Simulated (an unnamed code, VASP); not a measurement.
**Gd: VASP beside the unnamed code**

INCAR

```
PREC     = Accurate       # precision mode
ENCUT    = 520            # plane-wave cutoff, eV
EDIFF    = 1E-6           # SCF threshold, eV
ISMEAR   = -1             # smearing method
SIGMA    = 0.05           # smearing width, eV
LREAL    = False          # projectors in reciprocal space
LASPH    = True           # aspherical terms in the spheres
NELM     = 150            # most SCF steps
ALGO     = Normal         # electronic algorithm
ISIF     = 2              # what is computed and relaxed
LWAVE    = False          # write WAVECAR
LCHARG   = False          # write CHGCAR
ISPIN    = 2              # spin polarisation
MAGMOM   = 7              # initial moments
LORBIT   = 11             # projections on sites
LMAXMIX  = 6              # l up to which the mixer works
GGA      = PS             # functional
NBANDS   = 19             # bands
```

The input KPOINTS:

```
regular mesh
0
Gamma
  9 9 9
```

The input POSCAR:

```
Gd
1.0
   -2.0384109869      2.0384109869      2.0384109869
    2.0384109869     -2.0384109869      2.0384109869
    2.0384109869      2.0384109869     -2.0384109869
Gd
1
Direct
    0.0000000000      0.0000000000      0.0000000000
```

input.yaml

```yaml
crystal:
  lattice:
    - [-2.0384109869, 2.0384109869, 2.0384109869]
    - [2.0384109869, -2.0384109869, 2.0384109869]
    - [2.0384109869, 2.0384109869, -2.0384109869]
  atoms:
    - { symbol: Gd, position: [0.0, 0.0, 0.0], spin: 7.0 }
kpoints:
  mp_grid: { grid: [9, 9, 9] }
scf:
  occupations: { method: fermi_dirac, width: 0.05 }
hamiltonian:
  xc: pbesol
  pseudopotentials: { kind: all_electron, lapw: { basis_error: 0.0005 } }
magnetization:
  spin_polarized: true
output:
  forces: true
  stress: true
  eigenvalues: true
```

Change from the starting cell: volume scaled by 1.02.

Alike in both runs: task single point; functional PBEsol; k mesh 9 × 9 × 9; occupations fermi-dirac, width 0.05 eV; collinear spin.

|  | VASP | unnamed code |
| --- | --- | --- |
| version | VASP 6.6.1 | unnamed code |
| potentials or method | VASP PAW PBE potentials, release 64 (Gd), cutoff 520 eV | all-electron LAPW, scalar-relativistic |

|  | VASP | unnamed code | unnamed code less VASP |
| --- | --- | --- | --- |
| gap on the k mesh at the Fermi level (eV) | none | none | - |
| pressure (GPa) | -2.3 | -2.9 | -0.59 |
| net moment per atom (μB) | 7.61 | 7.61 | -0.001 |
| size of the moment on the site where the two differ most (μB) | 7.00 | 7.44 | +0.441 |

VASP's potentials were made for PBE, not for PBEsol. Site moments also hang on the region over which each program counts them. A gap of «none» marks a metal or a gap that the smearing closes. The unnamed code ran all-electron here, and VASP with PAW potentials.

Spin-orbit coupling is off throughout. Noted on the unnamed code's run: the open f shell may have settled in a state that isn't the lowest.

How long it took:

- unnamed code: 9.1 s of wall time on 2 threads of an Arm Neoverse V1, started by `dft run input.yaml --threads 2 --pin off --max-ram 6144MiB --backend cpu --events-out ev --progress --plain --runs-dir out`.

Each time is that of a single run on a shared host, so it is rough. A run may also have computed things that aren't shown. The unnamed code was a development build. These times show the scale of the cost.
